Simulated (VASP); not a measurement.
# Zn2Cl (R3m) in VASP: relaxation of cell and atoms with PBE

Aim: the relaxation of cell and atoms of Zn2Cl with PBE.

Everything below comes from runs of VASP 6.6.1. Logs are shortened: lines on timing, memory, paths and dates and some standing lists are left out, and cuts for length are marked.

**1. The cell of the first run**

The structure is trigonal, space group R3m (No. 160). Conventional cell: a = 4.679 Å, b = 4.679 Å, c = 11.132 Å, α = 90.00°, β = 90.00°, γ = 120.00°. Within 3.6 Å of Zn (site symmetry 3m) lie 4 Zn at 2.71 to 3.45 Å and 6 Cl at 3.17 to 3.39 Å. Zn (site symmetry 3m) has 1 Cl at 1.92 Å within 2.5 Å. Within 2.5 Å of Cl (site symmetry 3m) lie 1 Zn at 1.92 Å.

The cell was generated, and may not be a known phase.

**2. Relaxation of cell and atoms, PBE**

INCAR reads:

```
SYSTEM = Zn2Cl
  PREC = Accurate
  ENCUT = 500
  EDIFF = 1E-7
  ISMEAR = 0
  SIGMA = 0.2
  LREAL = .FALSE.
  LASPH = .TRUE.
  NELM = 120
  ALGO = Normal
  ISIF = 3
  LWAVE = .FALSE.
  LCHARG = .FALSE.
  GGA = PE
  IBRION = 2
  NSW = 36
  EDIFFG = -0.08
  GGA_COMPAT = .FALSE.
  NELMIN = 4
```

KPOINTS reads:

```
regular mesh
0
G
  5 5 5
  0 0 0
```

POSCAR reads:

```
Zn2Cl
1.0
    2.3395394100      1.3507337100      3.7105238100
   -2.3395394100      1.3507337100      3.7105238100
    0.0000000000     -2.7014674200      3.7105238100
Zn Cl
2 1
Direct
    0.6868963000      0.6868963000      0.6868963000
    0.3766402600      0.3766402600      0.3766402600
    0.2043772100      0.2043772100      0.2043772100
```

Potentials or basis: VASP PAW PBE potentials, release 64 (Zn, Cl).

Run with:

```
> cat potpaw_PBE.64/Zn/POTCAR potpaw_PBE.64/Cl/POTCAR > POTCAR
> mpirun -np 1 vasp_std > vasp.out
```

OUTCAR:

```text
SYSTEM = Zn2Cl
   PREC = Accurate
   ENCUT = 500
   EDIFF = 1E-7
   ISMEAR = 0
   LREAL = .FALSE.
   LASPH = .TRUE.
   NELM = 120
   ISIF = 3
   GGA = PE
   IBRION = 2
   NSW = 36
   EDIFFG = -0.08
   NELMIN = 4

 ion  position               nearest neighbor table
   1  0.687  0.687  0.687-   2 2.71   2 2.71   2 2.71
   2  0.377  0.377  0.377-   3 1.92   1 2.71   1 2.71   1 2.71
   3  0.204  0.204  0.204-   2 1.92

  LATTYP: Found a trigonal (rhomboedric) cell.
 ALAT       =     4.5897617750
 COS(alpha) =     0.4803505918

  Lattice vectors:

 A1 = (   2.3395394100,   1.3507337100,   3.7105238100)
 A2 = (  -2.3395394100,   1.3507337100,   3.7105238100)
 A3 = (   0.0000000000,  -2.7014674200,   3.7105238100)

Analysis of symmetry for initial positions (statically):
=====================================================================
 Subroutine PRICEL returns:
 Original cell was already a primitive cell.

 Routine SETGRP: Setting up the symmetry group for a
 trigonal (rhombohedral) supercell.

 Subroutine GETGRP returns: Found  6 space group operations
 (whereof  6 operations were pure point group operations)
 out of a pool of 12 trial point group operations.

The static configuration has the point symmetry C_3v.

Analysis of symmetry for dynamics (positions and initial velocities):
=====================================================================
 Subroutine PRICEL returns:
 Original cell was already a primitive cell.

 Routine SETGRP: Setting up the symmetry group for a
 trigonal (rhombohedral) supercell.

 Subroutine GETGRP returns: Found  6 space group operations
 (whereof  6 operations were pure point group operations)
 out of a pool of 12 trial point group operations.

The dynamic configuration has the point symmetry C_3v.

 Subroutine INISYM returns: Found  6 space group operations
 (whereof  6 operations are pure point group operations),
 and found     1 'primitive' translations

----------------------------------------------------------------------------------------

                                     Primitive cell

  volume of cell :      70.3536

  direct lattice vectors                    reciprocal lattice vectors
     2.339539410  1.350733710  3.710523810     0.213717280  0.123389729  0.089834576
    -2.339539410  1.350733710  3.710523810    -0.213717280  0.123389729  0.089834576
     0.000000000 -2.701467420  3.710523810     0.000000000 -0.246779458  0.089834576

  length of vectors
     4.589761775  4.589761775  4.589761777     0.262622071  0.262622071  0.262622071

  position of ions in fractional coordinates (direct lattice)
     0.686896300  0.686896300  0.686896300
     0.376640260  0.376640260  0.376640260
     0.204377210  0.204377210  0.204377210

  ion indices of the primitive-cell ions
   primitive index   ion index
                 1           1
                 2           2
                 3           3

----------------------------------------------------------------------------------------

 KPOINTS: regular mesh

Automatic generation of k-mesh.
 Grid dimensions read from file:
 generate k-points for:    5    5    5

 Generating k-lattice:

  Cartesian coordinates                     Fractional coordinates (reciprocal lattice)
     0.042743456  0.024677946  0.017966915     0.200000000  0.000000000 -0.000000000
    -0.042743456  0.024677946  0.017966915     0.000000000  0.200000000 -0.000000000
     0.000000000 -0.049355892  0.017966915    -0.000000000 -0.000000000  0.200000000

  Length of vectors
     0.052524414  0.052524414  0.052524414

  Shift w.r.t. Gamma in fractional coordinates (k-lattice)
     0.000000000  0.000000000  0.000000000

 Subroutine IBZKPT returns following result:
 ===========================================

 Found     19 irreducible k-points:

 Following reciprocal coordinates:
            Coordinates               Weight
  0.000000  0.000000  0.000000      1.000000
  0.200000 -0.000000  0.000000      6.000000
  0.400000 -0.000000  0.000000      6.000000
  0.200000  0.200000  0.000000      6.000000
  0.400000  0.200000  0.000000     12.000000
 -0.400000  0.200000 -0.000000     12.000000
[... 11 lines left out ...]
  0.400000  0.400000  0.400000      2.000000
 -0.400000  0.400000  0.400000      6.000000
   k-points           NKPTS =     19   k-points in BZ     NKDIM =     19   number of bands    NBANDS=     19
   number of dos      NEDOS =    301   number of ions     NIONS =      3
   total plane-waves  NPLWV =  46656
   dimension x,y,z NGX =    36 NGY =   36 NGZ =   36
   dimension x,y,z NGXF=    72 NGYF=   72 NGZF=   72
   ions per type =               2   1
   NGX,Y,Z   is equivalent  to a cutoff of  13.04, 13.04, 13.04 a.u.
   NGXF,Y,Z  is equivalent  to a cutoff of  26.08, 26.08, 26.08 a.u.
 SYSTEM =  Zn2Cl
   PREC   = accura    normal or accurate (medium, high low for compatibility)
   ISTART =      0    job   : 0-new  1-cont  2-samecut
   ICHARG =      2    charge: 1-file 2-atom 10-const
   ISPIN  =      1    spin polarized calculation?
   LNONCOLLINEAR =      F non collinear calculations
   LSORBIT =      F    spin-orbit coupling
   LASPH  =      T    aspherical Exc in radial PAW
   ENCUT  =  500.0 eV  36.75 Ry    6.06 a.u.   8.37  8.37  8.37*2*pi/ulx,y,z
   NELM   =    120;   NELMIN=  4; NELMDL= -5     # of ELM steps
   EDIFF  = 0.1E-06   stopping-criterion for ELM
   LREAL  =      F    real-space projection
   EDIFFG = -.8E-01   stopping-criterion for IOM
   NSW    =     36    number of steps for IOM
   IBRION =      2    ionic relax: 0-MD 1-quasi-New 2-CG
   NFREE  =      1    steps in history (QN), initial steepest desc. (CG)
   ISIF   =      3    stress and relaxation
   ISYM   =      2    0-nonsym 1-usesym 2-fastsym
   POTIM  = 0.5000    time-step for ionic-motion
   TEBEG  =    0.0;   TEEND  =   0.0 temperature during run
   PSTRESS=    0.0 pullay stress
   NELECT =      31.0000    total number of electrons
   NUPDOWN=      -1.0000    fix difference up-down
   EMIN   =  10.00;   EMAX   =-10.00  energy-range for DOS
   EFERMI =   0.00;   METHOD = LEGACY
   ISMEAR =     0;   SIGMA  =   0.20  broadening in eV -4-tet -1-fermi 0-gaus
   EFERMI_NEDOS =   21; number of points for ismear=-14 and -15
   IALGO  =     38    algorithm
   IMIX   =      4    mixing-type and parameters
     AMIX     =   0.40;   BMIX     =  1.00
     AMIX_MAG =   1.60;   BMIX_MAG =  1.00
  volume/ion in A,a.u.               =      23.45       158.26
  Fermi-wavevector in a.u.,A,eV,Ry     =   1.245757  2.354139 21.115011  1.551910
  Thomas-Fermi vector in A             =   2.379965
   LORBIT       =      0    0 simple, 1 ext, 2 COOP (PROOUT), +10 PAW based schemes
   GGA     = PE    functional components
   LHFCALC =     F    Hartree Fock is set to
   AEXX    =    0.0000 exact exchange contribution
   IVDW    =     0    specifies the selected vdW correction
   LEPSILON=     F    determine dielectric tensor
   LRPA    =     F    only Hartree local field effects (RPA)
 conjugate gradient relaxation of ions
 non-spin polarized calculation
 Gauss-broadening in eV      SIGMA  =   0.20
  energy-cutoff  :      500.00
  volume of cell :       70.35
 maximum number of plane-waves:      1803
 NGX is ok and might be reduce to    36

--------------------------------------- Ionic step        1  -------------------------------------------

 number of electron      30.9999999 magnetization

 Free energy of the ion-electron system (eV)
  ---------------------------------------------------
  ext. energy  EPLUGINS =         0.00000000
  ---------------------------------------------------
  free energy    TOTEN  =        -2.78864185 eV

  energy without entropy =       -2.74721087  energy(sigma->0) =       -2.76792636

------------------------ aborting loop because EDIFF is reached ----------------------------------------

  FORCE on cell =-STRESS in cart. coord.  units (eV):
  Direction    XX          YY          ZZ          XY          YZ          ZX
  --------------------------------------------------------------------------------------
  -------------------------------------------------------------------------------------
  Total        0.8785154      0.8785154     13.4258520      0.0000000     -0.0000000      0.0000000
  in kB       20.0066052     20.0066053    305.7495734      0.0000000     -0.0000000      0.0000000
  external PRESSURE =     115.2542613 kB  Pullay stress =       0.0000000 kB
[... 22 lines left out ...]
  energy  without entropy=       -2.7472108671  energy(sigma->0) =       -2.76792636

--------------------------------------- Ionic step        2  -------------------------------------------

 number of electron      31.0000002 magnetization

 E-fermi :  -0.3478     XC(G=0):  -7.9959

 val. band max:       -0.3482744470   @ k =  -0.4000  -0.4000   0.2000
 cond. band min:      -0.3443301760   @ k =   0.4000   0.4000   0.0000
 fundamental gap:      0.0039442710
 Fermi energy:        -0.3477985095

 k-point     1 :       0.0000    0.0000    0.0000
  band No.  band energies     occupation
      1     -14.6736      2.00000
      2      -6.8756      2.00000
      3      -6.8708      2.00000
      4      -6.8708      2.00000
      5      -6.8140      2.00000
      6      -6.8140      2.00000
[... 11 lines left out ...]
     18       3.2328      0.00000
     19       3.9609      0.00000
[... 461 lines left out ...]
  FREE ENERGIE OF THE ION-ELECTRON SYSTEM (eV)
  ---------------------------------------------------
  free  energy   TOTEN  =        -3.9677699590 eV

  energy  without entropy=       -3.9342890039  energy(sigma->0) =       -3.95102948

[... ionic steps 4 to 9 ...]

--------------------------------------- Ionic step       10  -------------------------------------------

 number of electron      31.0000006 magnetization

------------------------ aborting loop because EDIFF is reached ----------------------------------------

  FORCE on cell =-STRESS in cart. coord.  units (eV):
  Direction    XX          YY          ZZ          XY          YZ          ZX
  --------------------------------------------------------------------------------------
  -------------------------------------------------------------------------------------
  Total        0.2677701      0.2677701      0.0591556     -0.0000000     -0.0000000      0.0000000
  in kB        5.8210442      5.8210442      1.2859825     -0.0000000     -0.0000000      0.0000000
  external PRESSURE =       4.3093570 kB  Pullay stress =       0.0000000 kB
[... 59 lines left out ...]
  energy  without entropy=       -4.1749328847  energy(sigma->0) =       -4.18893665

--------------------------------------- Ionic step       12  -------------------------------------------

 number of electron      30.9999990 magnetization

 Free energy of the ion-electron system (eV)
  ---------------------------------------------------
  ext. energy  EPLUGINS =         0.00000000
  ---------------------------------------------------
  free energy    TOTEN  =        -4.20586794 eV

  energy without entropy =       -4.17778141  energy(sigma->0) =       -4.19182467

 E-fermi :   0.5597     XC(G=0):  -8.6837

 val. band max:        0.4388640682   @ k =  -0.4000   0.4000   0.0000
 cond. band min:       0.5816609884   @ k =   0.4000   0.2000   0.0000
 fundamental gap:      0.1427969202
 Fermi energy:         0.5597133399

 k-point     1 :       0.0000    0.0000    0.0000
  band No.  band energies     occupation
      1     -14.1751      2.00000
      2      -6.5971      2.00000
      3      -6.4193      2.00000
      4      -6.4193      2.00000
      5      -6.3541      2.00000
      6      -6.3541      2.00000
[... 11 lines left out ...]
     18       4.4580      0.00000
     19       5.4652      0.00000
[... 424 lines left out ...]
  FREE ENERGIE OF THE ION-ELECTRON SYSTEM (eV)
  ---------------------------------------------------
  free  energy   TOTEN  =        -4.2058679402 eV

  energy  without entropy=       -4.1777814092  energy(sigma->0) =       -4.19182467

 reached required accuracy - stopping structural energy minimisation
```

Wall time 3.5 min (1 thread of Intel Xeon 8481C, shared host); peak memory 0.22 GiB.

What came out:

* Free energy: -4.2059 eV
* Relaxed volume: 24.89 Å³/atom
* Relaxed cell: a = 5.269 Å, b = 5.269 Å, c = 5.269 Å, α = 48.27°, β = 48.27°, γ = 48.27°
* Space group after relaxing (to 0.1 Å): R3m (No. 160)
* Energy gained by relaxing: 472.4 meV/atom
* Ionic steps: 12
* Pressure after relaxing: 0.0 GPa
* Largest force after relaxing: 0.067 eV/Å
* Band gap on the k mesh: zero (an odd number of electrons rules out a gap without spin polarisation)

Forces in eV/Å, atoms in the order of the input:
```
Zn   0.000  0.000 -0.067
Zn   0.000  0.000  0.019
Cl   0.000  0.000  0.048
```

Stress tensor (GPa, compression positive):
```
-0.06  0.00  0.00
 0.00 -0.06  0.00
 0.00  0.00  0.04
```

Step by step:
```tsv
step	energy change (eV)	largest force (eV/Å)	pressure (GPa)	volume (Å³)
1	0.0000	6.2654	11.53	70.35
2	-1.1045	0.3408	-3.17	87.98
3	-1.1791	0.3500	-1.03	79.38
4	-1.1756	0.3936	-1.99	81.96
5	-1.1812	0.3625	-1.56	80.71
6	-1.1816	0.3533	-1.49	80.48
7	-1.2550	0.3092	-0.98	78.05
8	-1.3744	0.1071	1.64	70.73
9	-1.4109	0.0846	0.78	72.71
10	-1.4142	0.1092	0.43	73.70
11	-1.4143	0.1058	0.50	73.56
12	-1.4172	0.0667	-0.03	74.68
```

Final structure:
```cif
data_structure
_symmetry_space_group_name_H-M 'P 1'
_symmetry_Int_Tables_number 1
_cell_length_a 5.2691
_cell_length_b 5.2691
_cell_length_c 5.2691
_cell_angle_alpha 48.267
_cell_angle_beta 48.267
_cell_angle_gamma 48.267
_cell_volume 74.68
loop_
_atom_site_label
_atom_site_type_symbol
_atom_site_fract_x
_atom_site_fract_y
_atom_site_fract_z
_atom_site_occupancy
Zn1 Zn 0.69338 0.69338 0.69338 1
Zn2 Zn 0.38808 0.38808 0.38808 1
Cl1 Cl 0.18646 0.18646 0.18646 1
```

Caveat: the relaxation stopped at a loose force limit of 0.08 eV/Å, so its end isn't a converged minimum.

The gap in the log of VASP goes by the Fermi energy; the results here count the filled bands.